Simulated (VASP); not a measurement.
# Ni in VASP: single point with PBE

Aim: the single point of Ni with PBE.

Program: VASP 6.6.1. These are calculated values, not measurements. Logs are shortened: lines on timing, memory, paths and dates and some standing lists are left out, and cuts for length are marked.

## Step 1: The cell of the first run

The typed cell holds 1 atom: a = 2.488 Å, b = 2.488 Å, c = 2.488 Å, α = 120.00°, β = 120.00°, γ = 90.01°.

## Step 2: Single point, PBE, collinear spin, ferromagnetic start

File INCAR:

```
SYSTEM = Ni
PREC = Accurate
ENCUT = 520
EDIFF = 1E-6
ISMEAR = 0
SIGMA = 0.1
LREAL = .FALSE.
LASPH = .TRUE.
NELM = 150
ALGO = Normal
ISIF = 2
LWAVE = .FALSE.
LCHARG = .FALSE.
ISPIN = 2
MAGMOM = 0.84
LORBIT = 11
LMAXMIX = 4
GGA = PE
NBANDS = 15
```

File KPOINTS:

```
Automatic mesh
0
G
  24 24 24
  0 0 0
```

File POSCAR:

```
Ni
1.0
   -1.2442784674      1.2442784674      1.7594605518
    1.2442784674     -1.2442784674      1.7594605518
    1.2442784674      1.2442784674     -1.7594605518
Ni
1
Direct
    0.5000000000      0.5000000000      0.0000000000
```

Potentials or basis: VASP PAW PBE potentials, release 64 (Ni).

Run with:

```
$ cat potpaw_PBE.64/Ni/POTCAR > POTCAR
$ mpirun -np 1 vasp_std > vasp.out
```

OUTCAR:

```text
SYSTEM = Ni
   PREC = Accurate
   ENCUT = 520
   EDIFF = 1E-6
   ISMEAR = 0
   LREAL = .FALSE.
   LASPH = .TRUE.
   NELM = 150
   ISIF = 2
   ISPIN = 2
   LORBIT = 11
   GGA = PE

 ion  position               nearest neighbor table
   1  0.500  0.500  0.000-

  LATTYP: Found a body centered tetragonal cell.
 ALAT       =     2.4885569348
 C/A-ratio  =     1.4140408260

  Lattice vectors:

 A1 = (  -1.2442784674,   1.2442784674,   1.7594605518)
 A2 = (   1.2442784674,  -1.2442784674,   1.7594605518)
 A3 = (   1.2442784674,   1.2442784674,  -1.7594605518)

Analysis of symmetry for initial positions (statically):
=====================================================================
 Subroutine PRICEL returns:
 Original cell was already a primitive cell.

 Routine SETGRP: Setting up the symmetry group for a
 body centered tetragonal supercell.

 Subroutine GETGRP returns: Found 16 space group operations
 (whereof 16 operations were pure point group operations)
 out of a pool of 16 trial point group operations.

The static configuration has the point symmetry D_4h.

Analysis of symmetry for dynamics (positions and initial velocities):
=====================================================================
 Subroutine PRICEL returns:
 Original cell was already a primitive cell.

 Routine SETGRP: Setting up the symmetry group for a
 body centered tetragonal supercell.

 Subroutine GETGRP returns: Found 16 space group operations
 (whereof 16 operations were pure point group operations)
 out of a pool of 16 trial point group operations.

The dynamic configuration has the point symmetry D_4h.

Analysis of structural, dynamic, and magnetic symmetry:
=====================================================================
 Subroutine PRICEL returns:
 Original cell was already a primitive cell.

 Routine SETGRP: Setting up the symmetry group for a
 body centered tetragonal supercell.

 Subroutine GETGRP returns: Found 16 space group operations
 (whereof 16 operations were pure point group operations)
 out of a pool of 16 trial point group operations.

The overall configuration has the point symmetry D_4h.

 Subroutine INISYM returns: Found 16 space group operations
 (whereof 16 operations are pure point group operations),
 and found     1 'primitive' translations

----------------------------------------------------------------------------------------

                                     Primitive cell

  volume of cell :      10.8962

  direct lattice vectors                    reciprocal lattice vectors
    -1.244278467  1.244278467  1.759460552     0.000000000  0.401839309  0.284178011
     1.244278467 -1.244278467  1.759460552     0.401839309  0.000000000  0.284178011
     1.244278467  1.244278467 -1.759460552     0.401839309  0.401839309  0.000000000

  length of vectors
     2.488404959  2.488404959  2.488404959     0.492170674  0.492170674  0.568286601

  position of ions in fractional coordinates (direct lattice)
     0.500000000  0.500000000  0.000000000

  ion indices of the primitive-cell ions
   primitive index   ion index
                 1           1

----------------------------------------------------------------------------------------

 KPOINTS: Automatic mesh

Automatic generation of k-mesh.
 Grid dimensions read from file:
 generate k-points for:   24   24   24

 Generating k-lattice:

  Cartesian coordinates                     Fractional coordinates (reciprocal lattice)
     0.000000000  0.016743305  0.011840750     0.041666667  0.000000000 -0.000000000
     0.016743305  0.000000000  0.011840750     0.000000000  0.041666667 -0.000000000
     0.016743305  0.016743305  0.000000000     0.000000000  0.000000000  0.041666667

  Length of vectors
     0.020507111  0.020507111  0.023678608

  Shift w.r.t. Gamma in fractional coordinates (k-lattice)
     0.000000000  0.000000000  0.000000000

 Subroutine IBZKPT returns following result:
 ===========================================

 Found   1063 irreducible k-points:

 Following reciprocal coordinates:
            Coordinates               Weight
  0.000000  0.000000  0.000000      1.000000
  0.041667  0.000000 -0.000000      8.000000
  0.083333 -0.000000  0.000000      8.000000
  0.125000 -0.000000  0.000000      8.000000
  0.166667 -0.000000  0.000000      8.000000
  0.208333 -0.000000  0.000000      8.000000
[... 16 lines left out ...]
  0.416667  0.041667 -0.000000     16.000000
  0.458333  0.041667  0.000000     16.000000
 [... further k-points ...]
   k-points           NKPTS =   1063   k-points in BZ     NKDIM =   1063   number of bands    NBANDS=     15
   number of dos      NEDOS =    301   number of ions     NIONS =      1
   total plane-waves  NPLWV =   8000
   dimension x,y,z NGX =    20 NGY =   20 NGZ =   20
   dimension x,y,z NGXF=    40 NGYF=   40 NGZF=   40
   ions per type =               1
   NGX,Y,Z   is equivalent  to a cutoff of  13.36, 13.36, 13.36 a.u.
   NGXF,Y,Z  is equivalent  to a cutoff of  26.72, 26.72, 26.72 a.u.
 SYSTEM =  Ni
   PREC   = accura    normal or accurate (medium, high low for compatibility)
   ISTART =      0    job   : 0-new  1-cont  2-samecut
   ICHARG =      2    charge: 1-file 2-atom 10-const
   ISPIN  =      2    spin polarized calculation?
   LNONCOLLINEAR =      F non collinear calculations
   LSORBIT =      F    spin-orbit coupling
   LASPH  =      T    aspherical Exc in radial PAW
   ENCUT  =  520.0 eV  38.22 Ry    6.18 a.u.   4.63  4.63  4.63*2*pi/ulx,y,z
   NELM   =    150;   NELMIN=  2; NELMDL= -5     # of ELM steps
   EDIFF  = 0.1E-05   stopping-criterion for ELM
   LREAL  =      F    real-space projection
   EDIFFG = 0.1E-04   stopping-criterion for IOM
   NSW    =      0    number of steps for IOM
   IBRION =     -1    ionic relax: 0-MD 1-quasi-New 2-CG
   NFREE  =      0    steps in history (QN), initial steepest desc. (CG)
   ISIF   =      2    stress and relaxation
   ISYM   =      2    0-nonsym 1-usesym 2-fastsym
   POTIM  = 0.5000    time-step for ionic-motion
   TEBEG  =    0.0;   TEEND  =   0.0 temperature during run
   PSTRESS=    0.0 pullay stress
   NELECT =      10.0000    total number of electrons
   NUPDOWN=      -1.0000    fix difference up-down
   EMIN   =  10.00;   EMAX   =-10.00  energy-range for DOS
   EFERMI =   0.00;   METHOD = LEGACY
   ISMEAR =     0;   SIGMA  =   0.10  broadening in eV -4-tet -1-fermi 0-gaus
   EFERMI_NEDOS =   21; number of points for ismear=-14 and -15
   IALGO  =     38    algorithm
   IMIX   =      4    mixing-type and parameters
     AMIX     =   0.40;   BMIX     =  1.00
     AMIX_MAG =   1.60;   BMIX_MAG =  1.00
  volume/ion in A,a.u.               =      10.90        73.53
  Fermi-wavevector in a.u.,A,eV,Ry     =   1.590926  3.006414 34.436958  2.531045
  Thomas-Fermi vector in A             =   2.689545
   LORBIT       =     11    0 simple, 1 ext, 2 COOP (PROOUT), +10 PAW based schemes
   GGA     = PE    functional components
   LHFCALC =     F    Hartree Fock is set to
   AEXX    =    0.0000 exact exchange contribution
   IVDW    =     0    specifies the selected vdW correction
   LEPSILON=     F    determine dielectric tensor
   LRPA    =     F    only Hartree local field effects (RPA)
 spin polarized calculation
 Gauss-broadening in eV      SIGMA  =   0.10
  energy-cutoff  :      520.00
  volume of cell :       10.90
 maximum number of plane-waves:       305
   NGX =  9   NGY =  9   NGZ =  9

 number of electron      10.0000009 magnetization       0.6380580

 Free energy of the ion-electron system (eV)
  ---------------------------------------------------
  ext. energy  EPLUGINS =         0.00000000
  ---------------------------------------------------
  free energy    TOTEN  =        -5.47442266 eV

  energy without entropy =       -5.46573944  energy(sigma->0) =       -5.47008105

 E-fermi :   9.3598     XC(G=0): -13.2469

 val. band max:        9.3591225540   @ k =  -0.4583   0.4167   0.0000
 cond. band min:       9.3612508594   @ k =   0.3333   0.0833   0.0833
 fundamental gap:      0.0021283054
 Fermi energy:         9.3598059191

 spin component 1

 k-point     1 :       0.0000    0.0000    0.0000
  band No.  band energies     occupation
      1       0.3553      1.00000
      2       6.9151      1.00000
      3       6.9151      1.00000
      4       6.9159      1.00000
      5       8.0928      1.00000
      6       8.0936      1.00000
      7      33.0677      0.00000
      8      36.9146      0.00000
      9      36.9146      0.00000
     10      36.9159      0.00000
     11      39.8458      0.00000
     12      39.8466      0.00000
     13      39.8466      0.00000
     14      42.8177      0.00000
     15      49.0933      0.00000

 k-point     2 :       0.0417    0.0000   -0.0000
  band No.  band energies     occupation
      1       0.4233      1.00000
      2       6.8977      1.00000
      3       6.9305      1.00000
      4       6.9310      1.00000
      5       8.0861      1.00000
      6       8.0869      1.00000
      7      32.8762      0.00000
      8      35.8528      0.00000
      9      36.7365      0.00000
     10      36.7374      0.00000
     11      40.1039      0.00000
     12      40.1043      0.00000
     13      40.6047      0.00000
     14      43.3270      0.00000
     15      48.3128      0.00000
[... 365 lines left out ...]
      3       6.9859      1.00000
      4       8.0201      1.00000
      5       8.6302      1.00000
      6       9.0925      0.99992
      7      16.1680      0.00000
      8      31.1993      0.00000
      9      33.1707      0.00000
     10      34.2965      0.00000
     11      37.0964      0.00000
     12      38.2418      0.00000
     13      43.3481      0.00000
     14      52.9623      0.00000
     15      53.6771      0.00000

 k-point    24 :       0.4583    0.0417    0.0000
  band No.  band energies     occupation
      1       4.5499      1.00000
      2       6.9165      1.00000
      3       6.9655      1.00000
      4       8.2944      1.00000
      5       8.7104      1.00000
      6       9.4411      0.12500
      7      15.2190      0.00000
      8      31.1811      0.00000
      9      33.2176      0.00000
     10      33.7836      0.00000
     11      37.2580      0.00000
     12      37.8882      0.00000
     13      43.4637      0.00000
     14      54.5670      0.00000
     15      54.6915      0.00000

 [... further k-points ...]

 spin component 2

 k-point     1 :       0.0000    0.0000    0.0000
  band No.  band energies     occupation
      1       0.3203      1.00000
      2       7.6832      1.00000
      3       7.6832      1.00000
      4       7.6839      1.00000
      5       8.6873      1.00000
      6       8.6881      1.00000
      7      32.9021      0.00000
      8      36.8961      0.00000
      9      36.8961      0.00000
     10      36.8975      0.00000
     11      39.9492      0.00000
     12      39.9500      0.00000
     13      39.9500      0.00000
     14      42.6950      0.00000
     15      49.2963      0.00000

 k-point     2 :       0.0417    0.0000   -0.0000
  band No.  band energies     occupation
      1       0.3884      1.00000
      2       7.6634      1.00000
      3       7.6993      1.00000
      4       7.6997      1.00000
      5       8.6802      1.00000
      6       8.6810      1.00000
      7      32.7317      0.00000
      8      35.8492      0.00000
      9      36.7331      0.00000
     10      36.7340      0.00000
     11      40.1899      0.00000
     12      40.1904      0.00000
     13      40.6496      0.00000
     14      43.2320      0.00000
     15      48.4912      0.00000
[... 365 lines left out ...]
      3       7.6163      1.00000
      4       8.2739      1.00000
      5       9.3925      0.32169
      6       9.6928      0.00000
      7      16.5117      0.00000
      8      31.1085      0.00000
      9      33.2188      0.00000
     10      34.3872      0.00000
     11      37.1389      0.00000
     12      38.2720      0.00000
     13      43.4551      0.00000
     14      53.0327      0.00000
     15      54.0829      0.00000

 k-point    24 :       0.4583    0.0417    0.0000
  band No.  band energies     occupation
      1       4.9839      1.00000
      2       7.5339      1.00000
      3       7.5927      1.00000
      4       8.6177      1.00000
      5       9.4793      0.04552
      6       9.8610      0.00000
      7      15.6296      0.00000
      8      31.0719      0.00000
      9      33.2828      0.00000
     10      33.8684      0.00000
     11      37.3041      0.00000
     12      37.9196      0.00000
     13      43.5861      0.00000
     14      54.7624      0.00000
     15      55.2679      0.00000

 [... further k-points ...]

------------------------ aborting loop because EDIFF is reached ----------------------------------------

  FORCE on cell =-STRESS in cart. coord.  units (eV):
  Direction    XX          YY          ZZ          XY          YZ          ZX
  --------------------------------------------------------------------------------------
  -------------------------------------------------------------------------------------
  Total       -0.0087427     -0.0087427     -0.0078090      0.0000000      0.0000000      0.0000000
  in kB       -1.2855350     -1.2855350     -1.1482335      0.0000000      0.0000000      0.0000000
  external PRESSURE =      -1.2397678 kB  Pullay stress =       0.0000000 kB

 VOLUME and BASIS-vectors are now :
 -----------------------------------------------------------------------------
  energy-cutoff  :      520.00
  volume of cell :       10.90
      direct lattice vectors                 reciprocal lattice vectors
    -1.244278467  1.244278467  1.759460552     0.000000000  0.401839309  0.284178011
     1.244278467 -1.244278467  1.759460552     0.401839309  0.000000000  0.284178011
     1.244278467  1.244278467 -1.759460552     0.401839309  0.401839309  0.000000000

 POSITION                                       TOTAL-FORCE (eV/Angst)
 -----------------------------------------------------------------------------------
      0.00000      0.00000      1.75946         0.000000      0.000000      0.000000
 -----------------------------------------------------------------------------------
    total drift:                               -0.000000     -0.000000      0.000000

  FREE ENERGIE OF THE ION-ELECTRON SYSTEM (eV)
  ---------------------------------------------------
  free  energy   TOTEN  =        -5.4744226601 eV

  energy  without entropy=       -5.4657394441  energy(sigma->0) =       -5.47008105

 total charge

# of ion       s       p       d       tot
------------------------------------------
    1        0.497   0.497   8.313   9.307

 magnetization (x)

# of ion       s       p       d       tot
------------------------------------------
    1       -0.006  -0.025   0.682   0.651
```

It took 7.4 min on 1 thread of AMD EPYC 7R13, shared host; peak memory 0.32 GiB.

What came out:

```
Free energy                                           : -5.4744 eV
Pressure                                              : -0.1 GPa
Net moment                                            : 0.64 μB per cell
Site moments                                          : Ni +0.65 μB
Valence electrons inside the program's atomic spheres : Ni 9.31
```
